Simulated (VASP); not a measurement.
Input of a VASP 6.6.1 run:

Contents of INCAR:

```
SYSTEM = C
PREC = Accurate
ENCUT = 520
EDIFF = 1E-6
ISMEAR = 0
SIGMA = 0.03
LREAL = .FALSE.
LASPH = .TRUE.
NELM = 100
ALGO = Normal
ISIF = 2
LWAVE = .FALSE.
LCHARG = .FALSE.
GGA = PE
IVDW = 12
NBANDS = 11
```

KPOINTS

```
regular mesh
0
G
  16 16 16
  0 0 0
```

File POSCAR:

```
C
1.0
    0.0000000000      2.1621849493      3.4425960629
    1.2490042705      0.0000000000      3.4425960629
    1.2490042705      2.1621849493      0.0000000000
C
2
Direct
    0.1579107009      0.8420892991      0.1579107009
    0.8420892991      0.1579107009      0.8420892991
```

Potentials or basis: VASP PAW PBE potentials, release 64 (C).

Run with:

```console
$ cat potpaw_PBE.64/C/POTCAR > POTCAR
$ mpirun -np 1 vasp_std > vasp.out
```

(1) What does it give for the pressure?

(2) Estimate the dispersion energy per atom.

## Answers

(1) -7.6 GPa.

(2) -0.150 eV.

Caveat: the cell differs from its parent crystal (atoms shifted along a free coordinate); the stress differs along the axes, from -17 to -0 GPa.

Timing: the PBE+D3(BJ) single point behind this (2 atoms in its input) needed 70 s (wall time) on one MPI rank of Intel Xeon 6975P-C (Granite Rapids). The host was shared with other jobs, which can slow a run.
